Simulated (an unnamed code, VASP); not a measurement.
**Two plane-wave programs on K**

```
K
1.0
     3.99033    0.00000    0.00000
     0.00000    3.99033    0.00000
     0.00000    0.00000    3.99033
K
1
Direct
  0.00000 0.00000 0.00000
```

Alike in both runs: task single point; functional LDA; k mesh 13 × 13 × 13; occupations fermi-dirac, width 0.1 eV; no spin polarisation.

|  | VASP | unnamed code |
| --- | --- | --- |
| version | VASP 6.6.1 | unnamed code |
| potentials or method | VASP PAW LDA potentials, release 64 (K_sv), cutoff 520 eV | plane waves (420 eV) with PAW, scalar-relativistic |
| valence electrons in the cell | 9 | 9 |

|  | VASP | unnamed code | unnamed code less VASP |
| --- | --- | --- | --- |
| pressure (GPa) | 0.3 | 0.3 | +0.01 |

LDA's correlation is that of Perdew and Zunger in VASP and of Perdew and Wang (1992) in the unnamed code.
